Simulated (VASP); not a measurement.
# C in VASP: single point with PBEsol+D3(BJ)

Aim: the single point of C with PBEsol+D3(BJ).

Everything below comes from runs of VASP 6.6.1. Logs are shortened: lines on timing, memory, paths and dates and some standing lists are left out, and cuts for length are marked.

### Step 1. The cell of the first run

The cell holds a slab with vacuum, 2 atoms: a = 2.458 Å, b = 2.458 Å, c = 26.730 Å, α = 90.00°, β = 90.00°, γ = 120.00°.

### Step 2. Single point, PBEsol+D3(BJ)

The input, INCAR:

```
ALGO     = Normal         # electronic algorithm
DIPOL    = 0.5 0.5 0.703
EDIFF    = 1E-6           # SCF threshold, eV
ENCUT    = 520            # plane-wave cutoff, eV
GGA      = PS             # functional
GGA_COMPAT= F            
IDIPOL   = 3            
ISIF     = 2              # what is computed and relaxed
ISMEAR   = 0              # smearing method
IVDW     = 12             # dispersion correction
LASPH    = T              # aspherical terms in the spheres
LCHARG   = F              # write CHGCAR
LDIPOL   = T            
LREAL    = F              # projectors in reciprocal space
LWAVE    = F              # write WAVECAR
NBANDS   = 11             # bands
NELM     = 120            # most SCF steps
NELMDL   = -8           
PREC     = Accurate       # precision mode
SIGMA    = 0.04           # smearing width, eV
```

The input, KPOINTS:

```
k-points
0
Gamma
  15 15 1
```

The input, POSCAR:

```
C
1.0
    2.4583702521      0.0000000000      0.0000000000
   -1.2291851261      2.1290110902      0.0000000000
    0.0000000000      0.0000000000     26.7296317726
C
2
Direct
    1.0000000000      0.0000000000      0.7024325101
    0.3333333333      0.6666666667      0.7034352554
```

Potentials or basis: VASP PAW PBE potentials, release 64 (C).

Started as:

```bash
$ cat potpaw_PBE.64/C/POTCAR > POTCAR
$ mpirun -np 1 vasp_std > vasp.out
```

OUTCAR:

```text
EDIFF = 1E-6
   ENCUT = 520
   GGA = PS
   ISIF = 2
   ISMEAR = 0
   IVDW = 12
   LASPH = T
   LREAL = F
   NELM = 120
   NELMDL = -8
   PREC = Accurate
 IVDW          = 12

 ion  position               nearest neighbor table
   1  0.000  0.000  0.702-   2 1.42   2 1.42   2 1.42
   2  0.333  0.667  0.703-   1 1.42   1 1.42   1 1.42

  LATTYP: Found a hexagonal cell.
 ALAT       =     2.4583702521
 C/A-ratio  =    10.8729072644

  Lattice vectors:

 A1 = (   2.4583702521,   0.0000000000,   0.0000000000)
 A2 = (  -1.2291851261,   2.1290110902,   0.0000000000)
 A3 = (   0.0000000000,   0.0000000000,  26.7296317726)

Analysis of symmetry for initial positions (statically):
=====================================================================
 Subroutine PRICEL returns:
 Original cell was already a primitive cell.

 Routine SETGRP: Setting up the symmetry group for a
 hexagonal supercell.

 Subroutine GETGRP returns: Found 12 space group operations
 (whereof  6 operations were pure point group operations)
 out of a pool of 24 trial point group operations.

The static configuration has the point symmetry C_3v.
 The point group associated with its full space group is D_3d.

Analysis of symmetry for dynamics (positions and initial velocities):
=====================================================================
 Subroutine PRICEL returns:
 Original cell was already a primitive cell.

 Routine SETGRP: Setting up the symmetry group for a
 hexagonal supercell.

 Subroutine GETGRP returns: Found 12 space group operations
 (whereof  6 operations were pure point group operations)
 out of a pool of 24 trial point group operations.

The dynamic configuration has the point symmetry C_3v.
 The point group associated with its full space group is D_3d.

 Subroutine INISYM returns: Found 12 space group operations
 (whereof  6 operations are pure point group operations),
 and found     1 'primitive' translations

----------------------------------------------------------------------------------------

                                     Primitive cell

  volume of cell :     139.9002

  direct lattice vectors                    reciprocal lattice vectors
     2.458370252  0.000000000  0.000000000     0.406773552  0.234850820  0.000000000
    -1.229185126  2.129011090  0.000000000     0.000000000  0.469701640  0.000000000
     0.000000000  0.000000000 26.729631773     0.000000000  0.000000000  0.037411664

  length of vectors
     2.458370252  2.458370252 26.729631773     0.469701640  0.469701640  0.037411664

  position of ions in fractional coordinates (direct lattice)
     0.000000000  0.000000000  0.702432510
     0.333333333  0.666666667  0.703435255

  ion indices of the primitive-cell ions
   primitive index   ion index
                 1           1
                 2           2

----------------------------------------------------------------------------------------

 KPOINTS: k-points

Automatic generation of k-mesh.
 Grid dimensions read from file:
 generate k-points for:   15   15    1

 Generating k-lattice:

  Cartesian coordinates                     Fractional coordinates (reciprocal lattice)
     0.027118237  0.015656721  0.000000000     0.066666667  0.000000000  0.000000000
     0.000000000  0.031313443  0.000000000     0.000000000  0.066666667  0.000000000
     0.000000000  0.000000000  0.037411664     0.000000000  0.000000000  1.000000000

  Length of vectors
     0.031313443  0.031313443  0.037411664

  Shift w.r.t. Gamma in fractional coordinates (k-lattice)
     0.000000000  0.000000000  0.000000000

 Subroutine IBZKPT returns following result:
 ===========================================

 Found     27 irreducible k-points:

 Following reciprocal coordinates:
            Coordinates               Weight
  0.000000  0.000000  0.000000      1.000000
  0.066667  0.000000  0.000000      6.000000
  0.133333  0.000000  0.000000      6.000000
  0.200000  0.000000  0.000000      6.000000
  0.266667  0.000000  0.000000      6.000000
  0.333333  0.000000  0.000000      6.000000
[... 16 lines left out ...]
  0.333333  0.200000  0.000000     12.000000
  0.400000  0.200000  0.000000      6.000000
 [... further k-points ...]
   k-points           NKPTS =     27   k-points in BZ     NKDIM =     27   number of bands    NBANDS=     11
   number of dos      NEDOS =    301   number of ions     NIONS =      2
   total plane-waves  NPLWV =  64800
   dimension x,y,z NGX =    18 NGY =   18 NGZ =  200
   dimension x,y,z NGXF=    36 NGYF=   36 NGZF=  400
   ions per type =               2
   NGX,Y,Z   is equivalent  to a cutoff of  12.17, 12.17, 12.44 a.u.
   NGXF,Y,Z  is equivalent  to a cutoff of  24.34, 24.34, 24.88 a.u.
 SYSTEM =  unknown system
   PREC   = accura    normal or accurate (medium, high low for compatibility)
   ISTART =      0    job   : 0-new  1-cont  2-samecut
   ICHARG =      2    charge: 1-file 2-atom 10-const
   ISPIN  =      1    spin polarized calculation?
   LNONCOLLINEAR =      F non collinear calculations
   LSORBIT =      F    spin-orbit coupling
   LASPH  =      T    aspherical Exc in radial PAW
   ENCUT  =  520.0 eV  38.22 Ry    6.18 a.u.   4.57  4.57 49.70*2*pi/ulx,y,z
   NELM   =    120;   NELMIN=  2; NELMDL= -8     # of ELM steps
   EDIFF  = 0.1E-05   stopping-criterion for ELM
   LREAL  =      F    real-space projection
   EDIFFG = 0.1E-04   stopping-criterion for IOM
   NSW    =      0    number of steps for IOM
   IBRION =     -1    ionic relax: 0-MD 1-quasi-New 2-CG
   NFREE  =      0    steps in history (QN), initial steepest desc. (CG)
   ISIF   =      2    stress and relaxation
   ISYM   =      2    0-nonsym 1-usesym 2-fastsym
   POTIM  = 0.5000    time-step for ionic-motion
   TEBEG  =    0.0;   TEEND  =   0.0 temperature during run
   PSTRESS=    0.0 pullay stress
   NELECT =       8.0000    total number of electrons
   NUPDOWN=      -1.0000    fix difference up-down
   EMIN   =  10.00;   EMAX   =-10.00  energy-range for DOS
   EFERMI =   0.00;   METHOD = LEGACY
   ISMEAR =     0;   SIGMA  =   0.04  broadening in eV -4-tet -1-fermi 0-gaus
   EFERMI_NEDOS =   21; number of points for ismear=-14 and -15
   IALGO  =     38    algorithm
   IMIX   =      4    mixing-type and parameters
     AMIX     =   0.40;   BMIX     =  1.00
     AMIX_MAG =   1.60;   BMIX_MAG =  1.00
  volume/ion in A,a.u.               =      69.95       472.05
  Fermi-wavevector in a.u.,A,eV,Ry     =   0.630713  1.191876  5.412390  0.397799
  Thomas-Fermi vector in A             =   1.693441
   LORBIT       =      0    0 simple, 1 ext, 2 COOP (PROOUT), +10 PAW based schemes
   GGA     = PS    functional components
   LHFCALC =     F    Hartree Fock is set to
   AEXX    =    0.0000 exact exchange contribution
   IVDW    =    12    specifies the selected vdW correction
   LEPSILON=     F    determine dielectric tensor
   LRPA    =     F    only Hartree local field effects (RPA)
 non-spin polarized calculation
 Gauss-broadening in eV      SIGMA  =   0.04
  energy-cutoff  :      520.00
  volume of cell :      139.90
 maximum number of plane-waves:      3817
   NGX =  9   NGY =  9   NGZ = 99

 dipolmoment           0.000000      0.000000     -0.000001 electrons x Angstroem

 number of electron       7.9999998 magnetization

 dipolmoment           0.000000      0.000000      0.000000 electrons x Angstroem

 Free energy of the ion-electron system (eV)
  ---------------------------------------------------
  ext. energy  EPLUGINS =         0.00000000
  ---------------------------------------------------
  free energy    TOTEN  =       -19.27459855 eV

  energy without entropy =      -19.27419735  energy(sigma->0) =      -19.27439795

 E-fermi :  -3.1744     XC(G=0):  -1.6343

 val. band max:       -3.1743722619   @ k =   0.3333   0.3333   0.0000
 cond. band min:      -3.1743715364   @ k =   0.3333   0.3333   0.0000
 fundamental gap:      0.0000007254
 Fermi energy:        -3.1743718990

 k-point     1 :       0.0000    0.0000    0.0000
  band No.  band energies     occupation
      1     -22.7297      2.00000
      2     -10.8826      2.00000
      3      -6.1691      2.00000
      4      -6.1691      2.00000
      5       0.1992      0.00000
      6       0.9691      0.00000
      7       1.1721      0.00000
      8       1.6228      0.00000
      9       1.8850      0.00000
     10       2.7463      0.00000
     11       3.0975      0.00000

 k-point     2 :       0.0667    0.0000    0.0000
  band No.  band energies     occupation
      1     -22.6240      2.00000
      2     -10.7559      2.00000
      3      -6.5949      2.00000
      4      -6.3953      2.00000
      5       0.3421      0.00000
      6       1.1148      0.00000
      7       1.3195      0.00000
      8       1.7694      0.00000
      9       2.0314      0.00000
     10       2.8921      0.00000
     11       3.2427      0.00000

 k-point     3 :       0.1333    0.0000    0.0000
  band No.  band energies     occupation
      1     -22.3077      2.00000
      2     -10.3780      2.00000
      3      -7.7272      2.00000
      4      -6.9677      2.00000
      5       0.7709      0.00000
      6       1.5516      0.00000
      7       1.7614      0.00000
      8       2.2088      0.00000
      9       2.4706      0.00000
     10       3.3293      0.00000
     11       3.6781      0.00000

 k-point     4 :       0.2000    0.0000    0.0000
  band No.  band energies     occupation
      1     -21.7830      2.00000
      2      -9.7576      2.00000
      3      -9.2797      2.00000
      4      -7.6819      2.00000
      5       1.4841      0.00000
      6       2.2772      0.00000
      7       2.4979      0.00000
      8       2.9399      0.00000
      9       3.2017      0.00000
     10       4.0545      0.00000
     11       4.3951      0.00000

 k-point     5 :       0.2667    0.0000    0.0000
  band No.  band energies     occupation
      1     -21.0539      2.00000
      2     -11.0237      2.00000
      3      -8.9027      2.00000
      4      -8.3758      2.00000
      5       2.4705      0.00000
      6       3.2468      0.00000
      7       3.5259      0.00000
      8       3.6886      0.00000
      9       3.9942      0.00000
     10       4.2340      0.00000
     11       4.8440      0.00000
[... 211 lines left out ...]
 k-point    21 :       0.2000    0.2000    0.0000
  band No.  band energies     occupation
      1     -19.9257      2.00000
      2     -12.0787      2.00000
      3     -10.6702      2.00000
      4      -7.6044      2.00000
      5       1.7573      0.00000
      6       4.0647      0.00000
      7       4.8604      0.00000
      8       5.1502      0.00000
      9       5.5608      0.00000
     10       5.8414      0.00000
     11       6.6432      0.00000

 k-point    22 :       0.2667    0.2000    0.0000
  band No.  band energies     occupation
      1     -18.9224      2.00000
      2     -13.3712      2.00000
      3     -11.4945      2.00000
      4      -6.4988      2.00000
      5       0.2733      0.00000
      6       5.4686      0.00000
      7       6.2348      0.00000
      8       6.6228      0.00000
      9       6.9940      0.00000
     10       7.2996      0.00000
     11       7.9154      0.00000

 k-point    23 :       0.3333    0.2000    0.0000
  band No.  band energies     occupation
      1     -17.7656      2.00000
      2     -14.8157      2.00000
      3     -11.9182      2.00000
      4      -5.3477      2.00000
      5      -1.1305      0.00000
      6       7.1186      0.00000
      7       7.6155      0.00000
      8       7.8010      0.00000
      9       8.3902      0.00000
     10       8.6307      0.00000
     11       9.0540      0.00000

 k-point    24 :       0.4000    0.2000    0.0000
  band No.  band energies     occupation
      1     -16.8048      2.00000
      2     -15.8885      2.00000
      3     -12.0498      2.00000
      4      -4.6880      2.00000
      5      -1.8795      0.00000
      6       7.7245      0.00000
      7       8.1259      0.00000
      8       8.8764      0.00000
      9       9.0810      0.00000
     10      10.1295      0.00000
     11      10.4477      0.00000

 [... further k-points ...]

------------------------ aborting loop because EDIFF is reached ----------------------------------------

 vacuum level on the upper side and lower side of the slab       (xc-potential included)        -0.009        -0.009

 Edisp (eV)   -0.09820

 E8    (eV) :    -0.0506

  FORCE on cell =-STRESS in cart. coord.  units (eV):
  Direction    XX          YY          ZZ          XY          YZ          ZX
  --------------------------------------------------------------------------------------
  -------------------------------------------------------------------------------------
  Total       0.12341     0.12341    -0.02257    -0.00000    -0.00000    -0.00000
  in kB       1.41332     1.41332    -0.25843    -0.00000    -0.00000    -0.00000
  external pressure =        0.86 kB  Pullay stress =        0.00 kB

 VOLUME and BASIS-vectors are now :
 -----------------------------------------------------------------------------
  energy-cutoff  :      520.00
  volume of cell :      139.90
      direct lattice vectors                 reciprocal lattice vectors
     2.458370252  0.000000000  0.000000000     0.406773552  0.234850820  0.000000000
    -1.229185126  2.129011090  0.000000000     0.000000000  0.469701640  0.000000000
     0.000000000  0.000000000 26.729631773     0.000000000  0.000000000  0.037411664

 POSITION                                       TOTAL-FORCE (eV/Angst)
 -----------------------------------------------------------------------------------
      0.00000      0.00000     18.77576         0.000000     -0.000000      0.453144
     -0.00000      1.41934     18.80257        -0.000000      0.000000     -0.453144
 -----------------------------------------------------------------------------------
    total drift:                                0.000000     -0.000000      0.000001

  FREE ENERGIE OF THE ION-ELECTRON SYSTEM (eV)
  ---------------------------------------------------
  free  energy   TOTEN  =       -19.3727960387 eV

  energy  without entropy=      -19.3723948372  energy(sigma->0) =      -19.37259544

 vacuum level on the upper side and lower side of the slab         1.122         1.122
```

Wall time 57 s (1 thread of Intel Xeon 8481C, shared host); peak memory 0.24 GiB.

Results:

| Quantity | Value |
| --- | --- |
| Free energy | -19.3728 eV |
| Largest force | 0.453 eV/Å |
| Band gap on the k mesh | zero (filled and empty bands touch) |
| Dispersion energy per atom | -0.049 eV |

Forces on the atoms (eV/Å):
```
C    0.000  0.000  0.453
C    0.000  0.000 -0.453
```

Caveat: the PAW data sets were made with another functional, which shifts forces and pressure a little.
